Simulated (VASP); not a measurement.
A run of VASP 6.6.1 is set up as follows.

The input INCAR:

```
SYSTEM = Al2O3
PREC = Accurate
ENCUT = 600
EDIFF = 1E-7
ISMEAR = -1
SIGMA = 0.05
LREAL = .False.
LASPH = .True.
NELM = 60
ALGO = Normal
ISIF = 3
LWAVE = .False.
LCHARG = .False.
GGA = RP
IVDW = 12
IBRION = 2
NSW = 60
EDIFFG = -0.01
```

The input KPOINTS:

```
Automatic mesh
0
Gamma
  10 10 4
  0 0 0
```

Contents of POSCAR:

```
Al2O3
1.0
    3.0174825440      0.0000000000      0.0000000000
   -1.5087412720      2.6132165386      0.0000000000
    0.0000000000      0.0000000000      7.5746360022
Al O
2 3
Direct
    0.0000000000      0.0000000000      0.7220490000
    0.0000000000      0.0000000000      0.2779510000
    0.0000000000      0.0000000000      0.5000000000
    0.6666666667      0.3333333333      0.8005460000
    0.3333333333      0.6666666667      0.1994540000
```

Potentials or basis: VASP PAW PBE potentials, release 64 (Al, O).

Command:

```bash
$ cat potpaw_PBE.64/Al/POTCAR potpaw_PBE.64/O/POTCAR > POTCAR
$ mpirun -np 1 vasp_std > vasp.out
```

Question: What does it give for the relaxed volume?

Answer: 10.69 Å³/atom.

Question: Predict the relaxed cell.

Answer: a = 2.944 Å, b = 2.944 Å, c = 7.121 Å, α = 90.00°, β = 90.00°, γ = 120.00°.

Question: What does it give for the space group after relaxing (to 0.1 Å)?

Answer: P-3m1 (No. 164).

Question: What does it give for the dispersion energy per atom?

Answer: -0.726 eV.

The path:
| step | energy change (eV) | largest force (eV/Å) | pressure (GPa) | volume (Å³) |
| --- | --- | --- | --- | --- |
| 1 | 0.0000 | 0.3602 | -8.03 | 59.73 |
| 2 | -0.0324 | 0.7518 | 7.91 | 54.70 |
| 3 | -0.0840 | 0.2953 | 0.27 | 56.83 |
| 4 | -0.0843 | 0.6534 | 0.09 | 56.40 |
| 5 | -0.0924 | 0.3041 | 0.13 | 56.61 |
| 6 | -0.0970 | 0.1505 | -0.29 | 56.53 |
| 7 | -0.0972 | 0.0853 | -0.22 | 56.54 |
| 8 | -0.0985 | 0.0996 | -0.16 | 56.43 |
| 9 | -0.1023 | 0.1439 | 0.05 | 56.11 |
| 10 | -0.1086 | 0.2403 | 0.49 | 55.45 |
| 11 | -0.1149 | 0.4603 | 1.57 | 54.15 |
| 12 | -0.1152 | 0.4512 | 1.56 | 54.13 |
| 13 | -0.1162 | 0.4243 | 1.51 | 54.09 |
| 14 | -0.1178 | 0.3705 | 1.41 | 53.99 |
| 15 | -0.1206 | 0.2652 | 1.23 | 53.80 |
| 16 | -0.1238 | 0.0939 | 0.89 | 53.42 |
| 17 | -0.1242 | 0.0976 | 0.74 | 53.24 |
| 18 | -0.1244 | 0.0843 | 0.61 | 53.27 |
| 19 | -0.1248 | 0.0441 | 0.24 | 53.38 |
| 20 | -0.1247 | 0.0359 | -0.49 | 53.60 |
| 21 | -0.1249 | 0.0090 | -0.08 | 53.48 |
| 22 | -0.1250 | 0.0083 | -0.08 | 53.47 |
| 23 | -0.1250 | 0.0216 | -0.07 | 53.46 |
| 24 | -0.1250 | 0.0083 | -0.02 | 53.45 |

Caveat: the PAW data sets were made with another functional, which shifts forces and pressure a little.

Cost: the RPBE+D3(BJ) cell relaxation behind this (5 atoms in its input) took 4.9 min (wall time) on one MPI rank of Intel Xeon 6975P-C (Granite Rapids). The host was shared with other jobs.
